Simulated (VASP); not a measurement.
# HfB2 (P6/mmm) in VASP: a series of runs, part 2 of 3

VASP 6.6.1. Earlier steps stand in the parts before.

## Step 3: Relaxation of cell and atoms, LDA+U

This run uses another cell than the first one, of 9.90 Å³/atom.

Input file INCAR:

```
SYSTEM = HfB2
PREC = Accurate ; ENCUT = 600
EDIFF = 1E-6 ; ISMEAR = 1
SIGMA = 0.1 ; LREAL = .False.
LASPH = .True. ; NELM = 150
ALGO = Normal ; ISIF = 3
LWAVE = .False. ; LCHARG = .False.
LMAXMIX = 4 ; LDAU = .True.
LDAUTYPE = 2 ; LDAUL = 2 -1
LDAUU = 7 0 ; LDAUJ = 0 0
LDAUPRINT = 1 ; IBRION = 2
NSW = 60 ; EDIFFG = -0.01
```

Input file KPOINTS:

```
Automatic mesh
0
Gamma
  10 10 8
  0 0 0
```

Input file POSCAR:

```
HfB2
1.0
    3.1400000000      0.0000000000      0.0000000000
   -1.5700000000      2.7193197679      0.0000000000
    0.0000000000      0.0000000000      3.4800000000
Hf B
1 2
Direct
    0.0000000000      0.0000000000      0.0000000000
    0.6666666667      0.3333333333      0.5000000000
    0.3333333333      0.6666666667      0.5000000000
```

Potentials or basis: VASP PAW LDA potentials, release 64 (Hf_pv, B).

On the command line:

```bash
cat potpaw_LDA.64/Hf_pv/POTCAR potpaw_LDA.64/B/POTCAR > POTCAR
mpirun -np 1 vasp_std > vasp.out
```

OUTCAR:

```text
SYSTEM = HfB2
   PREC = Accurate
   ENCUT = 600
   EDIFF = 1E-6
   ISMEAR = 1
   LREAL = .False.
   LASPH = .True.
   NELM = 150
   ISIF = 3
   IBRION = 2
   NSW = 60
   EDIFFG = -0.01

 ion  position               nearest neighbor table
   1  0.000  0.000  0.000-   2 2.51   3 2.51   2 2.51   3 2.51   2 2.51   2 2.51   3 2.51   3 2.51
                             2 2.51   2 2.51   3 2.51   3 2.51
   2  0.667  0.333  0.500-   3 1.81   3 1.81   3 1.81   1 2.51   1 2.51   1 2.51   1 2.51   1 2.51
                             1 2.51
   3  0.333  0.667  0.500-   2 1.81   2 1.81   2 1.81   1 2.51   1 2.51   1 2.51   1 2.51   1 2.51
                             1 2.51

  LATTYP: Found a hexagonal cell.
 ALAT       =     3.1400000000
 C/A-ratio  =     1.1082802548

  Lattice vectors:

 A1 = (   3.1400000000,   0.0000000000,   0.0000000000)
 A2 = (  -1.5700000000,   2.7193197679,   0.0000000000)
 A3 = (   0.0000000000,   0.0000000000,   3.4800000000)

Analysis of symmetry for initial positions (statically):
=====================================================================
 Subroutine PRICEL returns:
 Original cell was already a primitive cell.

 Routine SETGRP: Setting up the symmetry group for a
 hexagonal supercell.

 Subroutine GETGRP returns: Found 24 space group operations
 (whereof 24 operations were pure point group operations)
 out of a pool of 24 trial point group operations.

The static configuration has the point symmetry D_6h.

Analysis of symmetry for dynamics (positions and initial velocities):
=====================================================================
 Subroutine PRICEL returns:
 Original cell was already a primitive cell.
[... 333 lines left out ...]
  o =  0.1403  v =  0.0000  0.0000  0.0000  0.0000  0.0000  0.0000 -0.0000  1.0000  0.0000 -0.0000      0.0000  0.0000  0.0000  0.0000  0.0000  0.0000  0.0000  0.0000  0.0000  0.0000
  o =  0.1532  v =  0.0000 -0.0000  0.0000 -1.0000  0.0000  0.0000  0.0000  0.0000  0.0000  0.0000      0.0000  0.0000  0.0000  0.0000  0.0000  0.0000  0.0000  0.0000  0.0000  0.0000
  o =  0.1532  v =  0.0000  0.0000  0.0000  0.0000  0.0000  0.0000 -0.0000  0.0000 -1.0000  0.0000      0.0000  0.0000  0.0000  0.0000  0.0000  0.0000  0.0000  0.0000  0.0000  0.0000
  o =  0.1532  v =  0.0000  1.0000  0.0000 -0.0000  0.0000  0.0000  0.0000  0.0000  0.0000  0.0000      0.0000  0.0000  0.0000  0.0000  0.0000  0.0000  0.0000  0.0000  0.0000  0.0000
  o =  0.1532  v =  0.0000  0.0000  0.0000  0.0000  0.0000  0.0000  1.0000  0.0000 -0.0000  0.0000      0.0000  0.0000  0.0000  0.0000  0.0000  0.0000  0.0000  0.0000  0.0000  0.0000
  o =  0.1696  v =  0.0000  0.0000  0.0000  0.0000  0.0000  0.0000  0.0000 -0.0000 -0.0000 -1.0000      0.0000  0.0000  0.0000  0.0000  0.0000  0.0000  0.0000  0.0000  0.0000  0.0000
  o =  0.1696  v =  0.0000  0.0000 -0.0000 -0.0000 -1.0000  0.0000  0.0000  0.0000  0.0000  0.0000      0.0000  0.0000  0.0000  0.0000  0.0000  0.0000  0.0000  0.0000  0.0000  0.0000
  o =  0.1696  v =  1.0000  0.0000  0.0000  0.0000  0.0000  0.0000  0.0000  0.0000  0.0000  0.0000      0.0000  0.0000  0.0000  0.0000  0.0000  0.0000  0.0000  0.0000  0.0000  0.0000
  o =  0.1696  v =  0.0000  0.0000  0.0000  0.0000  0.0000  1.0000  0.0000  0.0000  0.0000  0.0000      0.0000  0.0000  0.0000  0.0000  0.0000  0.0000  0.0000  0.0000  0.0000  0.0000

--------------------------------------- Ionic step        5  -------------------------------------------

 number of electron      16.0000001 magnetization

 Free energy of the ion-electron system (eV)
  ---------------------------------------------------
  ext. energy  EPLUGINS =         0.00000000
  ---------------------------------------------------
  free energy    TOTEN  =       -23.84694646 eV

  energy without entropy =      -23.84648781  energy(sigma->0) =      -23.84679358

 E-fermi :   8.1645     XC(G=0): -12.5357

 val. band max:        8.1392833188   @ k =   0.1000   0.1000   0.2500
 cond. band min:       8.2682742800   @ k =   0.0000   0.0000   0.2500
 fundamental gap:      0.1289909613
 Fermi energy:         8.1645394441

 k-point     1 :       0.0000    0.0000    0.0000
  band No.  band energies     occupation
      1     -24.1240      2.00000
      2     -23.6578      2.00000
      3     -23.6578      2.00000
      4      -5.7627      2.00000
      5       4.6522      2.00000
      6       5.2169      2.00000
      7       5.4403      2.00000
      8       5.4403      2.00000
      9      12.6532      0.00000
     10      12.6532      0.00000
     11      12.7030      0.00000
     12      12.7439      0.00000
[... 331 lines left out ...]
 k-point    24 :       0.4000    0.1000    0.1250
  band No.  band energies     occupation
      1     -24.2910      2.00000
      2     -24.0342      2.00000
      3     -23.8496      2.00000
      4      -1.9482      2.00000
      5      -0.5369      2.00000
      6       3.4186      2.00000
      7       4.3324      2.00000
      8       6.1099      2.00000
      9       9.0834     -0.00000
     10      12.0749      0.00000
     11      12.3410      0.00000
     12      14.6079      0.00000

 [... further k-points ...]

------------------------ aborting loop because EDIFF is reached ----------------------------------------

  FORCE on cell =-STRESS in cart. coord.  units (eV):
  Direction    XX          YY          ZZ          XY          YZ          ZX
  --------------------------------------------------------------------------------------
  -------------------------------------------------------------------------------------
  Total        0.0273695      0.0273695      0.0293587      0.0000000      0.0000000      0.0000000
  in kB        1.4142137      1.4142137      1.5169981      0.0000000      0.0000000      0.0000000
  external PRESSURE =       1.4484752 kB  Pullay stress =       0.0000000 kB
[... 18 lines left out ...]
  FREE ENERGIE OF THE ION-ELECTRON SYSTEM (eV)
  ---------------------------------------------------
  free  energy   TOTEN  =       -23.8469464643 eV

  energy  without entropy=      -23.8464878055  energy(sigma->0) =      -23.84679358

 reached required accuracy - stopping structural energy minimisation
```

Wall time 85 s (1 thread of Intel Xeon Platinum 8259CL at 2.50GHz (Skylake/Cascade Lake), shared host); peak memory 0.18 GiB.

Results:

- Free energy: -23.8469 eV
- Relaxed volume: 10.34 Å³/atom
- Relaxed cell: a = 3.161 Å, b = 3.161 Å, c = 3.582 Å, α = 90.00°, β = 90.00°, γ = 120.00°
- Space group after relaxing (to 0.1 Å): P6/mmm (No. 191)
- Energy gained by relaxing: 17.6 meV/atom
- Ionic steps: 5
- Pressure after relaxing: 0.1 GPa
- Band gap on the k mesh: zero (bands 8 and 9 overlap by 1.18 eV)

Step by step:
```csv
step,energy change (eV),largest force (eV/Å),pressure (GPa),volume (Å³)
1,0.0000,0.0000,11.01,29.71
2,0.0134,0.0000,-11.89,32.73
3,-0.0489,0.0000,-0.75,31.09
4,-0.0489,0.0000,-0.53,31.06
5,-0.0528,0.0000,0.14,31.01
```

Final structure:
```
CELL_PARAMETERS angstrom
3.16135 0.00000 0.00000
-1.58068 2.73781 0.00000
0.00000 0.00000 3.58249
ATOMIC_POSITIONS crystal
Hf 0.00000 0.00000 0.00000
B 0.66667 0.33333 0.50000
B 0.33333 0.66667 0.50000
```

Levels at points of the mesh, in eV from the Fermi level:
```tsv
k point	band 6	band 7	band 8	band 9	band 10	band 11
(0.00, 0.00, 0.00)	-2.95	-2.72	-2.72	4.49	4.49	4.54
(0.50, 0.00, 0.00)	-4.03	-3.72	-2.48	1.41	3.18	5.09
(0.00, 0.00, 0.50)	-1.44	-1.44	0.81	0.81	1.41	1.41
(0.50, 0.00, 0.50)	-4.79	-4.71	-3.36	3.43	4.01	6.68
```

Eigenvalues of the final occupation matrices:
```csv
site,spin,trace,eigenvalues
site 1 d,1,0.79,0.14 0.15 0.15 0.17 0.17
site 1 d,2,0.79,0.14 0.15 0.15 0.17 0.17
```

Caveat: spin-orbit coupling is left out, which moves the levels of the heavy elements; U without spin polarisation on a metal has little footing; the U is typed as a test and isn't derived for this compound.

(Part 2 of 3 ends here.)

The gap in the log of VASP goes by the Fermi energy; the results here count the filled bands.